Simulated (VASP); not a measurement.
# Al (Im-3m) in VASP: notebook

Al is run at these levels: PBE; tasks: single point, relaxation of cell and atoms.

All numbers are computed with VASP 6.6.1; they aren't measurements. Logs are shortened: lines on timing, memory, paths and dates and some standing lists are left out, and cuts for length are marked.

## (1) The cell of the first run

Symmetry: Im-3m, No. 229, cubic system. Conventional cell: a = 3.239 Å, b = 3.239 Å, c = 3.239 Å, α = 90.00°, β = 90.00°, γ = 90.00°. Al (site symmetry m-3m) has 14 Al at 2.80 to 3.24 Å within 3.7 Å.

## (2) Single point, PBE

The input, INCAR:

```
SYSTEM = Al
ALGO = Normal ; EDIFF = 1E-6
ENCUT = 500 ; GGA = PE
GGA_COMPAT = .FALSE. ; ISIF = 2
ISMEAR = 0 ; LASPH = .TRUE.
LCHARG = .FALSE. ; LREAL = .FALSE.
LWAVE = .FALSE. ; NBANDS = 10
NELM = 120 ; PREC = Accurate
SIGMA = 0.1
```

The input, KPOINTS:

```
k-points
0
G
  8 8 8
  0 0 0
```

The input, POSCAR:

```
Al
1.0
    3.2385304571      0.0000000000      0.0000000000
    0.0000000000      3.2385304571      0.0000000000
    0.0000000000      0.0000000000      3.2385304571
Al
2
Direct
    0.0000000000      0.0000000000      0.0000000000
    0.5000000000      0.5000000000      0.5000000000
```

Potentials or basis: VASP PAW PBE potentials, release 64 (Al).

The run is started by

```
$ cat potpaw_PBE.64/Al/POTCAR > POTCAR
$ mpirun -np 1 vasp_std > vasp.out
```

OUTCAR:

```text
SYSTEM = Al
   EDIFF = 1E-6
   ENCUT = 500
   GGA = PE
   ISIF = 2
   ISMEAR = 0
   LASPH = .TRUE.
   LREAL = .FALSE.
   NELM = 120
   PREC = Accurate

 ion  position               nearest neighbor table
   1  0.000  0.000  0.000-   2 2.80   2 2.80   2 2.80   2 2.80   2 2.80   2 2.80   2 2.80   2 2.80

   2  0.500  0.500  0.500-   1 2.80   1 2.80   1 2.80   1 2.80   1 2.80   1 2.80   1 2.80   1 2.80

  LATTYP: Found a simple cubic cell.
 ALAT       =     3.2385304571

  Lattice vectors:

 A1 = (   3.2385304571,   0.0000000000,   0.0000000000)
 A2 = (   0.0000000000,   3.2385304571,   0.0000000000)
 A3 = (   0.0000000000,   0.0000000000,   3.2385304571)

Analysis of symmetry for initial positions (statically):
=====================================================================
 Subroutine PRICEL returns following result:

  LATTYP: Found a body centered cubic cell.
 ALAT       =     3.2385304571

  Lattice vectors:

 A1 = (   1.6192652285,   1.6192652285,  -1.6192652285)
 A2 = (  -1.6192652285,   1.6192652285,   1.6192652285)
 A3 = (   1.6192652285,  -1.6192652285,   1.6192652285)

   2 primitive cells build up your supercell.

 Routine SETGRP: Setting up the symmetry group for a
 simple cubic supercell.

 Subroutine GETGRP returns: Found 48 space group operations
 (whereof 48 operations were pure point group operations)
 out of a pool of 48 trial point group operations.

The static configuration has the point symmetry O_h .

Analysis of symmetry for dynamics (positions and initial velocities):
=====================================================================
 Subroutine PRICEL returns following result:

  LATTYP: Found a body centered cubic cell.
 ALAT       =     3.2385304571

  Lattice vectors:

 A1 = (   1.6192652285,   1.6192652285,  -1.6192652285)
 A2 = (  -1.6192652285,   1.6192652285,   1.6192652285)
 A3 = (   1.6192652285,  -1.6192652285,   1.6192652285)

   2 primitive cells build up your supercell.

 Routine SETGRP: Setting up the symmetry group for a
 simple cubic supercell.

 Subroutine GETGRP returns: Found 48 space group operations
 (whereof 48 operations were pure point group operations)
 out of a pool of 48 trial point group operations.

The dynamic configuration has the point symmetry O_h .

 Subroutine INISYM returns: Found 48 space group operations
 (whereof 48 operations are pure point group operations),
 and found     2 'primitive' translations

----------------------------------------------------------------------------------------

                                     Primitive cell

  volume of cell :      16.9830

  direct lattice vectors                    reciprocal lattice vectors
     1.619265229  1.619265229 -1.619265229     0.308782027  0.308782027  0.000000000
    -1.619265229  1.619265229  1.619265229     0.000000000  0.308782027  0.308782027
     1.619265229 -1.619265229  1.619265229     0.308782027  0.000000000  0.308782027

  length of vectors
     2.804649647  2.804649647  2.804649647     0.436683731  0.436683731  0.436683731

  position of ions in fractional coordinates (direct lattice)
     0.000000000  0.000000000  0.000000000

  ion indices of the primitive-cell ions
   primitive index   ion index
                 1           1

----------------------------------------------------------------------------------------

 KPOINTS: k-points

Automatic generation of k-mesh.
 Grid dimensions read from file:
 generate k-points for:    8    8    8

 Generating k-lattice:

  Cartesian coordinates                     Fractional coordinates (reciprocal lattice)
     0.038597753  0.000000000  0.000000000     0.125000000  0.000000000  0.000000000
     0.000000000  0.038597753  0.000000000     0.000000000  0.125000000  0.000000000
     0.000000000  0.000000000  0.038597753     0.000000000  0.000000000  0.125000000

  Length of vectors
     0.038597753  0.038597753  0.038597753

  Shift w.r.t. Gamma in fractional coordinates (k-lattice)
     0.000000000  0.000000000  0.000000000

 Subroutine IBZKPT returns following result:
 ===========================================

 Found     35 irreducible k-points:

 Following reciprocal coordinates:
            Coordinates               Weight
  0.000000  0.000000  0.000000      1.000000
  0.125000  0.000000  0.000000      6.000000
  0.250000  0.000000  0.000000      6.000000
  0.375000  0.000000  0.000000      6.000000
  0.500000  0.000000  0.000000      3.000000
  0.125000  0.125000  0.000000     12.000000
[... 16 lines left out ...]
  0.375000  0.375000  0.125000     24.000000
  0.500000  0.375000  0.125000     24.000000
 [... further k-points ...]
   k-points           NKPTS =     35   k-points in BZ     NKDIM =     35   number of bands    NBANDS=     10
   number of dos      NEDOS =    301   number of ions     NIONS =      2
   total plane-waves  NPLWV =  13824
   dimension x,y,z NGX =    24 NGY =   24 NGZ =   24
   dimension x,y,z NGXF=    48 NGYF=   48 NGZF=   48
   ions per type =               2
   NGX,Y,Z   is equivalent  to a cutoff of  12.32, 12.32, 12.32 a.u.
   NGXF,Y,Z  is equivalent  to a cutoff of  24.64, 24.64, 24.64 a.u.
 SYSTEM =  Al
   PREC   = accura    normal or accurate (medium, high low for compatibility)
   ISTART =      0    job   : 0-new  1-cont  2-samecut
   ICHARG =      2    charge: 1-file 2-atom 10-const
   ISPIN  =      1    spin polarized calculation?
   LNONCOLLINEAR =      F non collinear calculations
   LSORBIT =      F    spin-orbit coupling
   LASPH  =      T    aspherical Exc in radial PAW
   ENCUT  =  500.0 eV  36.75 Ry    6.06 a.u.   5.90  5.90  5.90*2*pi/ulx,y,z
   NELM   =    120;   NELMIN=  2; NELMDL= -5     # of ELM steps
   EDIFF  = 0.1E-05   stopping-criterion for ELM
   LREAL  =      F    real-space projection
   EDIFFG = 0.1E-04   stopping-criterion for IOM
   NSW    =      0    number of steps for IOM
   IBRION =     -1    ionic relax: 0-MD 1-quasi-New 2-CG
   NFREE  =      0    steps in history (QN), initial steepest desc. (CG)
   ISIF   =      2    stress and relaxation
   ISYM   =      2    0-nonsym 1-usesym 2-fastsym
   POTIM  = 0.5000    time-step for ionic-motion
   TEBEG  =    0.0;   TEEND  =   0.0 temperature during run
   PSTRESS=    0.0 pullay stress
   NELECT =       6.0000    total number of electrons
   NUPDOWN=      -1.0000    fix difference up-down
   EMIN   =  10.00;   EMAX   =-10.00  energy-range for DOS
   EFERMI =   0.00;   METHOD = LEGACY
   ISMEAR =     0;   SIGMA  =   0.10  broadening in eV -4-tet -1-fermi 0-gaus
   EFERMI_NEDOS =   21; number of points for ismear=-14 and -15
   IALGO  =     38    algorithm
   IMIX   =      4    mixing-type and parameters
     AMIX     =   0.40;   BMIX     =  1.00
     AMIX_MAG =   1.60;   BMIX_MAG =  1.00
  volume/ion in A,a.u.               =      16.98       114.61
  Fermi-wavevector in a.u.,A,eV,Ry     =   0.918566  1.735839 11.480111  0.843764
  Thomas-Fermi vector in A             =   2.043663
   LORBIT       =      0    0 simple, 1 ext, 2 COOP (PROOUT), +10 PAW based schemes
   GGA     = PE    functional components
   LHFCALC =     F    Hartree Fock is set to
   AEXX    =    0.0000 exact exchange contribution
   IVDW    =     0    specifies the selected vdW correction
   LEPSILON=     F    determine dielectric tensor
   LRPA    =     F    only Hartree local field effects (RPA)
 non-spin polarized calculation
 Gauss-broadening in eV      SIGMA  =   0.10
  energy-cutoff  :      500.00
  volume of cell :       33.97
 maximum number of plane-waves:       912
 NGX is ok and might be reduce to    24
   NGX = 11   NGY = 11   NGZ = 11

 number of electron       6.0000000 magnetization

 Free energy of the ion-electron system (eV)
  ---------------------------------------------------
  ext. energy  EPLUGINS =         0.00000000
  ---------------------------------------------------
  free energy    TOTEN  =        -7.26668680 eV

  energy without entropy =       -7.26223916  energy(sigma->0) =       -7.26446298

 E-fermi :   7.7794     XC(G=0): -10.0966

 val. band max:        7.7426219559   @ k =   0.5000   0.3750   0.3750
 cond. band min:       7.8574339595   @ k =   0.5000   0.2500   0.0000
 fundamental gap:      0.1148120036
 Fermi energy:         7.7793806327

 k-point     1 :       0.0000    0.0000    0.0000
  band No.  band energies     occupation
      1      -3.2289      2.00000
      2       9.5234      0.00000
      3       9.5234      0.00000
      4       9.5234      0.00000
      5      10.7341      0.00000
      6      10.7341      0.00000
      7      12.9543      0.00000
      8      20.7984      0.00000
      9      20.7984      0.00000
     10      20.7984      0.00000

 k-point     2 :       0.1250    0.0000    0.0000
  band No.  band energies     occupation
      1      -3.0083      2.00000
      2       7.1582      2.00000
      3       9.7173      0.00000
      4       9.7173      0.00000
      5      10.9552      0.00000
      6      12.1693      0.00000
      7      14.4478      0.00000
      8      18.8629      0.00000
      9      18.8629      0.00000
     10      20.8155      0.00000

 k-point     3 :       0.2500    0.0000    0.0000
  band No.  band energies     occupation
      1      -2.3486      2.00000
      2       4.5038      2.00000
      3      10.2995      0.00000
      4      10.2995      0.00000
      5      11.6182      0.00000
      6      13.0103      0.00000
      7      16.4785      0.00000
      8      16.4785      0.00000
      9      17.9216      0.00000
     10      18.6448      0.00000
[... 248 lines left out ...]
 k-point    23 :       0.3750    0.3750    0.1250
  band No.  band energies     occupation
      1       0.9061      2.00000
      2       4.1078      2.00000
      3       4.5200      2.00000
      4       7.6574      1.91553
      5      10.9090      0.00000
      6      13.9300      0.00000
      7      14.3024      0.00000
      8      17.0444      0.00000
      9      18.0603      0.00000
     10      20.5957      0.00000

 k-point    24 :       0.5000    0.3750    0.1250
  band No.  band energies     occupation
      1       2.3980      2.00000
      2       2.3980      2.00000
      3       5.7945      2.00000
      4       5.7945      2.00000
      5      12.3132      0.00000
      6      12.3132      0.00000
      7      15.5002      0.00000
      8      15.5002      0.00000
      9      19.2171      0.00000
     10      19.2171      0.00000

 [... further k-points ...]

------------------------ aborting loop because EDIFF is reached ----------------------------------------

  FORCE on cell =-STRESS in cart. coord.  units (eV):
  Direction    XX          YY          ZZ          XY          YZ          ZX
  --------------------------------------------------------------------------------------
  -------------------------------------------------------------------------------------
  Total        0.0175105      0.0175105      0.0175105     -0.0000000     -0.0000000      0.0000000
  in kB        0.8259726      0.8259726      0.8259726     -0.0000000     -0.0000000      0.0000000
  external PRESSURE =       0.8259726 kB  Pullay stress =       0.0000000 kB

 VOLUME and BASIS-vectors are now :
 -----------------------------------------------------------------------------
  energy-cutoff  :      500.00
  volume of cell :       33.97
      direct lattice vectors                 reciprocal lattice vectors
     3.238530457  0.000000000  0.000000000     0.308782027  0.000000000  0.000000000
     0.000000000  3.238530457  0.000000000     0.000000000  0.308782027  0.000000000
     0.000000000  0.000000000  3.238530457     0.000000000  0.000000000  0.308782027

 POSITION                                       TOTAL-FORCE (eV/Angst)
 -----------------------------------------------------------------------------------
      0.00000      0.00000      0.00000        -0.000000     -0.000000     -0.000000
      1.61927      1.61927      1.61927         0.000000      0.000000      0.000000
 -----------------------------------------------------------------------------------
    total drift:                               -0.000000     -0.000000      0.000000

  FREE ENERGIE OF THE ION-ELECTRON SYSTEM (eV)
  ---------------------------------------------------
  free  energy   TOTEN  =        -7.2666868037 eV

  energy  without entropy=       -7.2622391588  energy(sigma->0) =       -7.26446298
```

Wall time 4.4 s (1 thread of Intel Xeon 6975P-C, shared host); peak memory 0.13 GiB.

Results:

- Free energy: -7.2667 eV
- Pressure: 0.1 GPa
- Band gap on the k mesh: zero (band 3 reaches 12.63 eV, above the bottom of band 4 at 3.88 eV)

## (3) Relaxation of cell and atoms, PBE

This run uses another cell than the first one, of 8.90 Å³/atom, 0.524 times its volume.

The input, INCAR:

```
ALGO = Normal ; EDIFF = 1E-7
EDIFFG = -0.05 ; ENCUT = 500
GGA = PE ; GGA_COMPAT = False
IBRION = 2 ; ISIF = 3
ISMEAR = 0 ; LASPH = True
LCHARG = False ; LREAL = False
LWAVE = False ; NELM = 120
NELMIN = 4 ; NSW = 80
PREC = Accurate ; SIGMA = 0.1
```

The input, KPOINTS:

```
k-points
0
Gamma
  8 8 8
```

The input, POSCAR:

```
Al
1.0
    2.6112521782      0.0000000000      0.0000000000
    0.0000000000      2.6112521782      0.0000000000
    0.0000000000      0.0000000000      2.6112521782
Al
2
Direct
    0.0000000000      0.0000000000      0.0000000000
    0.5000000000      0.5000000000      0.5000000000
```

Potentials or basis: VASP PAW PBE potentials, release 64 (Al).

The run is started by

```
$ cat potpaw_PBE.64/Al/POTCAR > POTCAR
$ mpirun -np 1 vasp_std > vasp.out
```

Run time: 9.9 s. Hardware: 1 thread of Intel Xeon 6975P-C, shared host; peak memory 0.12 GiB.

Results (log left out):

| Quantity | Value |
| --- | --- |
| Free energy | -7.2612 eV |
| Relaxed volume | 17.00 Å³/atom |
| Relaxed cell | a = 3.239 Å, b = 3.239 Å, c = 3.239 Å, α = 90.00°, β = 90.00°, γ = 90.00° |
| Space group after relaxing (to 0.05 Å) | Im-3m (No. 229) |
| Energy gained by relaxing | 2472.7 meV/atom |
| Ionic steps | 5 |
| Pressure after relaxing | 0.0 GPa |
| Band gap on the k mesh | zero (band 3 reaches 12.62 eV, above the bottom of band 4 at 3.87 eV) |

The path:
```
step  energy change (eV)  largest force (eV/Å)  pressure (GPa)  volume (Å³)
   1              0.0000                0.0000          170.75        17.81
   2             -3.7857                0.0000          -10.84        55.15
   3             -4.9444                0.0000            0.87        33.58
   4             -4.9442                0.0000           -0.90        34.43
   5             -4.9455                0.0000           -0.02        33.99
```

Final structure:
```
Al
1.0
     3.23941    0.00000    0.00000
     0.00000    3.23941    0.00000
     0.00000    0.00000    3.23941
Al
2
Cartesian
  0.0000 0.0000 0.0000
  1.6197 1.6197 1.6197
```

Levels at points of the mesh, in eV from the Fermi level:
| k point | band 1 | band 2 | band 3 | band 4 | band 5 | band 6 | band 7 |
| --- | --- | --- | --- | --- | --- | --- | --- |
| (0.00, 0.00, 0.00) | -11.00 | 1.74 | 1.74 | 1.74 | 2.96 | 2.96 | 5.17 |
| (0.50, 0.00, 0.00) | -7.51 | -7.51 | 4.85 | 4.85 | 4.85 | 4.85 | 6.49 |
| (0.50, 0.50, 0.00) | -4.28 | -4.28 | -3.90 | -3.90 | 7.86 | 8.14 | 9.70 |
| (0.50, 0.50, 0.50) | -1.00 | -1.00 | -1.00 | -1.00 | -1.00 | -1.00 | 0.16 |

Caveat: the volume moved by over 15 % at a fixed basis, so the end points are rough.

(Continued in part 2 of 3.)
